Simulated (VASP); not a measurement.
A run of VASP 6.6.1:

The input INCAR:

```
PREC     = Accurate       # precision mode
ENCUT    = 500            # plane-wave cutoff, eV
EDIFF    = 1E-6           # SCF threshold, eV
ISMEAR   = 0              # smearing method
SIGMA    = 0.1            # smearing width, eV
LREAL    = F              # projectors in reciprocal space
LASPH    = T              # aspherical terms in the spheres
NELM     = 120            # most SCF steps
ALGO     = Normal         # electronic algorithm
ISIF     = 2              # what is computed and relaxed
LWAVE    = F              # write WAVECAR
LCHARG   = T              # write CHGCAR
GGA      = PE             # functional
LELF     = T              # ELF
LVHAR    = T            
NBANDS   = 21             # bands
GGA_COMPAT= F
```

KPOINTS

```
regular mesh
0
Gamma
  6 6 6
```

The input POSCAR:

```
NbSiB3
1.0
    3.8523788139      0.0000000000      0.0000000000
    0.0000000000      3.8523788139      0.0000000000
    0.0000000000      0.0000000000      3.8523788139
Nb Si B
1 1 3
Direct
    0.0000000000      0.0000000000      0.0000000000
    0.5000000000      0.5000000000      0.5000000000
    0.5000000000      0.0000000000      0.5000000000
    0.0000000000      0.5000000000      0.5000000000
    0.5000000000      0.5000000000      0.0000000000
```

Potentials or basis: VASP PAW PBE potentials, release 64 (Nb_sv, Si, B).

Command:

```bash
$ cat potpaw_PBE.64/Nb_sv/POTCAR potpaw_PBE.64/Si/POTCAR potpaw_PBE.64/B/POTCAR > POTCAR
$ mpirun -np 1 vasp_std > vasp.out
```

Hardware: 1 thread of Intel Xeon 8259CL, with other jobs on the host.

Problem. How long does it take, and how much memory?

Solution. Run time: 21 s on 1 thread of Intel Xeon 8259CL (shared host), peak memory 0.17 GiB. Counts: scf iterations 14, k points 20.
